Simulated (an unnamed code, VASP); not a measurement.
# Two plane-wave programs on Co

The input POSCAR:

```
Co
1.0
    2.3371579601     -1.5446826214      0.0000000000
    2.3371579601      1.5446826214      0.0000000000
    0.0000000000      0.0000000000      6.3011453754
Co
4
Direct
    0.8500000000      0.1500000000      0.1170000000
    0.6500000000      0.3500000000      0.6170000000
    0.1500000000      0.8500000000      0.8830000000
    0.3500000000      0.6500000000      0.3830000000
```

INCAR.step1

```
PREC     = Accurate       # precision mode
ENCUT    = 600            # plane-wave cutoff, eV
ISMEAR   = 0              # smearing method
SIGMA    = 0.1            # smearing width, eV
LREAL    = F              # projectors in reciprocal space
LASPH    = T              # aspherical terms in the spheres
NELM     = 150            # most SCF steps
ISPIN    = 2              # spin polarisation
MAGMOM   = 1.88 1.88 1.88 1.88 # initial moments
LMAXMIX  = 4              # l up to which the mixer works
GGA      = PE             # functional
ALGO     = Normal         # electronic algorithm
EDIFF    = 1E-4           # SCF threshold, eV
LWAVE    = T              # write WAVECAR
LCHARG   = F              # write CHGCAR
```

The input INCAR.step2:

```
PREC     = Accurate       # precision mode
ENCUT    = 600            # plane-wave cutoff, eV
EDIFF    = 1E-7           # SCF threshold, eV
ISMEAR   = 0              # smearing method
SIGMA    = 0.1            # smearing width, eV
LREAL    = F              # projectors in reciprocal space
LASPH    = T              # aspherical terms in the spheres
NELM     = 150            # most SCF steps
ALGO     = Normal         # electronic algorithm
ISIF     = 3              # what is computed and relaxed
LWAVE    = F              # write WAVECAR
LCHARG   = F              # write CHGCAR
ISPIN    = 2              # spin polarisation
MAGMOM   = 1.88 1.88 1.88 1.88 # initial moments
LORBIT   = 11             # projections on sites
LMAXMIX  = 4              # l up to which the mixer works
METAGGA  = R2SCAN         # meta-GGA
LMIXTAU  = T            
IBRION   = 2              # ionic algorithm
NSW      = 90             # ionic steps
EDIFFG   = -0.04          # ionic threshold
ISTART   = 1
```

The input KPOINTS:

```
regular mesh
0
Gamma
  6 6 4
```

Input for the unnamed code:

```yaml
crystal:
  lattice:
    - [2.3371579601, -1.5446826214, 0.0]
    - [2.3371579601, 1.5446826214, 0.0]
    - [0.0, 0.0, 6.3011453754]
  atoms:
    - { symbol: Co, position: [0.85, 0.15, 0.117], spin: 1.88 }
    - { symbol: Co, position: [0.65, 0.35, 0.617], spin: 1.88 }
    - { symbol: Co, position: [0.15, 0.85, 0.883], spin: 1.88 }
    - { symbol: Co, position: [0.35, 0.65, 0.383], spin: 1.88 }
basis:
  ecutwfc: 500
kpoints:
  mp_grid: { grid: [6, 6, 4] }
hamiltonian:
  xc: r2scan
scf:
  occupations: { method: gaussian, width: 0.1 }
  lower_state_search: "off"
output:
  forces: true
  stress: true
  eigenvalues: true
  populations: true
magnetization:
  spin_polarized: true
relax:
  adjacent_minimum: "off"
  f_tol: 0.04
  max_steps: 70
  cell: { stress_tol: 0.4 }
```

Alike in both runs: task relaxation of cell and atoms; functional r2SCAN; k mesh 6 × 6 × 4; occupations gaussian, width 0.1 eV; collinear spin.

|  | VASP | unnamed code |
| --- | --- | --- |
| version | VASP 6.6.1 | unnamed code |
| potentials or method | VASP PAW PBE potentials, release 64 (Co) | scalar-relativistic, plane waves, PAW |
| plane-wave cutoff (eV) | 600 | 500 |
| valence electrons in the cell | 36 | 68 |

```csv
,VASP,unnamed code,unnamed code less VASP
"gap on the k mesh at the Fermi level, each at its own relaxed structure (eV)",none,none,-
net moment per atom (μB),1.77,1.78,+0.010
size of the moment on the site where the two differ most (μB),1.82,1.89,+0.068
relaxed volume (Å³/atom),10.74,10.75,+0.011
relaxed length of the cell vector where the two differ most in proportion (Å),2.481,2.483,+0.0023
```

VASP's potentials were made for PBE, not for r2SCAN. Site moments also hang on the region over which each program counts them. A gap of «none» marks a metal or a gap that the smearing closes. VASP's potentials hold 36 valence electrons a cell and the unnamed code's 68, so a difference there can come from the potentials and not from the codes.

The k mesh is coarse, so the values compare programs but aren't converged.
